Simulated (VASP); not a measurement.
Wanted: the native input for a VASP 6.6.1 run.

* Task: single point
* Functional: r2SCAN
* Potentials or basis: VASP PAW PBE potentials, release 64 (Mn_pv, O)
* Cutoff: 520 eV
* k mesh: 6 × 6 × 9
* Occupations: fermi-dirac, width 0.05 eV
* Spin: collinear spin, ferromagnetic start
* Starting moments: [4.0, 4.0, 0.0, 0.0, 0.0, 0.0] μB
* Dipole correction: no
* Further INCAR settings: ALGO = Normal; EDIFF = 1e-07; NBANDS = 38

The system is MnO2.

```
CELL_PARAMETERS angstrom
4.37088 0.00000 0.00000
0.00000 4.37088 0.00000
0.00000 0.00000 2.84784
ATOMIC_POSITIONS crystal
Mn 0.50000 0.50000 0.50000
Mn 0.00000 0.00000 0.00000
O 0.80492 0.19508 0.50000
O 0.69508 0.69508 0.00000
O 0.19508 0.80492 0.50000
O 0.30492 0.30492 0.00000
```

These files were run (other wordings do the same):

POSCAR

```
MnO2
1.0
    4.3708845610      0.0000000000      0.0000000000
    0.0000000000      4.3708845610      0.0000000000
    0.0000000000      0.0000000000      2.8478352264
Mn O
2 4
Direct
    0.5000000000      0.5000000000      0.5000000000
    0.0000000000      0.0000000000      0.0000000000
    0.8049161500      0.1950838500      0.5000000000
    0.6950838500      0.6950838500      0.0000000000
    0.1950838500      0.8049161500      0.5000000000
    0.3049161500      0.3049161500      0.0000000000
```

INCAR.step1

```
SYSTEM = MnO2
PREC     = Accurate       ! precision mode
ENCUT    = 520            ! plane-wave cutoff, eV
ISMEAR   = -1             ! smearing method
SIGMA    = 0.05           ! smearing width, eV
LREAL    = .False.        ! projectors in reciprocal space
LASPH    = .True.         ! aspherical terms in the spheres
NELM     = 150            ! most SCF steps
ISPIN    = 2              ! spin polarisation
MAGMOM   = 4 4 0 0 0 0    ! initial moments
LMAXMIX  = 4              ! l up to which the mixer works
NBANDS   = 38             ! bands
GGA      = PE             ! functional
ALGO     = Normal         ! electronic algorithm
EDIFF    = 1E-4           ! SCF threshold, eV
LWAVE    = .True.         ! write WAVECAR
LCHARG   = .False.        ! write CHGCAR
```

INCAR.step2

```
SYSTEM = MnO2
PREC     = Accurate       ! precision mode
ENCUT    = 520            ! plane-wave cutoff, eV
EDIFF    = 1E-7           ! SCF threshold, eV
ISMEAR   = -1             ! smearing method
SIGMA    = 0.05           ! smearing width, eV
LREAL    = .False.        ! projectors in reciprocal space
LASPH    = .True.         ! aspherical terms in the spheres
NELM     = 150            ! most SCF steps
ALGO     = Normal         ! electronic algorithm
ISIF     = 2              ! what is computed and relaxed
LWAVE    = .False.        ! write WAVECAR
LCHARG   = .False.        ! write CHGCAR
ISPIN    = 2              ! spin polarisation
MAGMOM   = 4 4 0 0 0 0    ! initial moments
LORBIT   = 11             ! projections on sites
LMAXMIX  = 4              ! l up to which the mixer works
METAGGA  = R2SCAN         ! meta-GGA
LMIXTAU  = .True.       
NBANDS   = 38             ! bands
ISTART   = 1
```

KPOINTS

```
regular mesh
0
Gamma
  6 6 9
  0 0 0
```

Potentials or basis: VASP PAW PBE potentials, release 64 (Mn_pv, O).

Command:

```console
$ cat potpaw_PBE.64/Mn_pv/POTCAR potpaw_PBE.64/O/POTCAR > POTCAR
$ cp INCAR.step1 INCAR
$ mpirun -np 1 vasp_std > vasp.out
$ cp INCAR.step2 INCAR
$ mpirun -np 1 vasp_std > vasp.out
```

Results of the run:

The pressure is 5.9 GPa. The largest force is 0.076 eV/Å and the band gap on the k mesh is 0.25 eV. The net moment is 6.00 μB per cell, the site moments are Mn +2.79; O +0.06 μB and the valence electrons inside the program's atomic spheres are Mn 11.73; O 5.09.

Caveat: the cell stands under pressure; the PAW data sets were made with another functional, which shifts forces and pressure a little; the run started ferromagnetic, and an antiferromagnetic order may lie lower in energy.

It took 7.9 min on 1 thread of Intel(R) Xeon(R) Platinum 8375C CPU @ 2.90GHz (Ice Lake), on a shared host, peak memory 0.31 GiB.
